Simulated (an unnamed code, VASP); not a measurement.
## Two plane-wave programs on TaN

```xyz
2
Lattice="0.0000 2.2323 2.1743 2.2323 0.0000 2.1743 2.2323 2.2323 0.0000" Properties=species:S:1:pos:R:3 pbc="T T T"
Ta    2.2469    2.2323    2.1743
N    -0.1887    0.0000    0.0000
```

Change from the starting cell: mode 4 frozen in at -0.184 Å, equal normal strain along x and y +0.0267.

Alike in both runs: task single point; functional LDA; k mesh 18 × 18 × 18; occupations gaussian, width 0.15 eV; no spin polarisation.

```csv
,VASP,unnamed code
version,VASP 6.6.1,unnamed code
potentials or method,"VASP PAW LDA potentials, release 64 (Ta_sv_GW, N)","scalar-relativistic, plane waves, PAW"
plane-wave cutoff (eV),700,520
valence electrons in the cell,18,18
```

VASP gave:

| Property | Result |
| --- | --- |
| gap on the k mesh at the Fermi level (eV) | none |
| pressure (GPa) | -10.2 |
| traceless stress, the component that is largest in VASP (GPa) | -10.66 |
| rms of the force components (eV/Å) | 0.871 |

Q: What did the unnamed code give for the same quantities?

A: gap on the k mesh at the Fermi level (eV): none; pressure (GPa): -11.1; traceless stress, the component that is largest in VASP (GPa): -10.53; rms of the force components (eV/Å): 0.850.

LDA's correlation is that of Perdew and Zunger in VASP and of Perdew and Wang (1992) in the unnamed code. Atom by atom the forces differ by 0.021 eV/Å (rms over components). A gap of «none» marks a metal or a gap that the smearing closes.

Spin-orbit coupling is off throughout.

Run times:

- unnamed code: 13 s of wall time on 1 thread of an Intel Xeon 6975P-C (Granite Rapids), started by `dft run input.yaml --threads 1 --pin off --max-ram 2048MiB --backend cpu --events-out ev --progress --plain --runs-dir out`.

Each time is that of a single run on a host shared with other jobs, which can slow it. A run may also have computed things that aren't shown. The unnamed code was a development build. These times show the scale of the cost.
